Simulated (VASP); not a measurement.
Wanted: the native input for a VASP 6.6.1 run.

```
Task                   : single point
Functional             : r2SCAN
Potentials or basis    : VASP PAW PBE potentials, release 64 (O, S, Mg)
Cutoff                 : 520 eV
k mesh                 : 10 × 10 × 10
Occupations            : gaussian, width 0.01 eV
Spin                   : no spin polarisation
Dipole correction      : no
Further INCAR settings : ALGO = Normal; EDIFF = 1e-07; NBANDS = 16
```

Crystal: Mg2SO.

```xyz
4
Lattice="1.6603 0.9586 5.4656 -1.6603 0.9586 5.4656 0.0000 -1.9171 5.4656" Properties=species:S:1:pos:R:3 pbc="T T T"
O     1.6603    0.9586    5.4656
S     0.0000    0.0000    8.1984
Mg    0.0000    0.0000    4.2926
Mg    0.0000    0.0000   12.1043
```

This cell differs from its parent crystal: strain -0.6%.

One way to write it, as run:

POSCAR

```
Mg2SO
1.0
    1.6602769654      0.9585613529      5.4656027626
   -1.6602769654      0.9585613529      5.4656027626
    0.0000000000     -1.9171227058      5.4656027626
O S Mg
1 1 2
Direct
    1.0000000000      0.0000000000      0.0000000000
    0.5000000000      0.5000000000      0.5000000000
    0.2617922169      0.2617922169      0.2617922169
    0.7382077831      0.7382077831      0.7382077831
```

INCAR.step1

```
SYSTEM = Mg2SO
ALGO     = Normal         ! electronic algorithm
EDIFF    = 1E-4           ! SCF threshold, eV
ENCUT    = 520            ! plane-wave cutoff, eV
GGA      = PE             ! functional
ISMEAR   = 0              ! smearing method
LASPH    = .True.         ! aspherical terms in the spheres
LCHARG   = .False.        ! write CHGCAR
LREAL    = .False.        ! projectors in reciprocal space
LWAVE    = .True.         ! write WAVECAR
NBANDS   = 16             ! bands
NELM     = 80             ! most SCF steps
PREC     = Accurate       ! precision mode
SIGMA    = 0.01           ! smearing width, eV
```

INCAR.step2

```
SYSTEM = Mg2SO
ALGO     = Normal         ! electronic algorithm
EDIFF    = 1E-7           ! SCF threshold, eV
ENCUT    = 520            ! plane-wave cutoff, eV
ISIF     = 2              ! what is computed and relaxed
ISMEAR   = 0              ! smearing method
ISTART   = 1            
LASPH    = .True.         ! aspherical terms in the spheres
LCHARG   = .False.        ! write CHGCAR
LMIXTAU  = .True.       
LREAL    = .False.        ! projectors in reciprocal space
LWAVE    = .False.        ! write WAVECAR
METAGGA  = R2SCAN         ! meta-GGA
NBANDS   = 16             ! bands
NELM     = 80             ! most SCF steps
PREC     = Accurate       ! precision mode
SIGMA    = 0.01           ! smearing width, eV
```

KPOINTS

```
k-points
0
Gamma
  10 10 10
  0 0 0
```

Potentials or basis: VASP PAW PBE potentials, release 64 (O, S, Mg).

Launch:

```console
$ cat potpaw_PBE.64/O/POTCAR potpaw_PBE.64/S/POTCAR potpaw_PBE.64/Mg/POTCAR > POTCAR
$ cp INCAR.step1 INCAR
$ mpirun -np 1 vasp_std > vasp.out
$ cp INCAR.step2 INCAR
$ mpirun -np 1 vasp_std > vasp.out
```

Results of the run:

```
Pressure               : 1.2 GPa
Largest force          : 0.009 eV/Å
Band gap on the k mesh : 1.63 eV
```

Caveat: the cell differs from its parent crystal (strain -0.6%); the PAW data sets were made with another functional, which shifts forces and pressure a little.

Run time: 17 min on 1 thread of Intel(R) Xeon(R) Platinum 8259CL CPU @ 2.50GHz (Skylake/Cascade Lake) (shared host), peak memory 0.42 GiB.
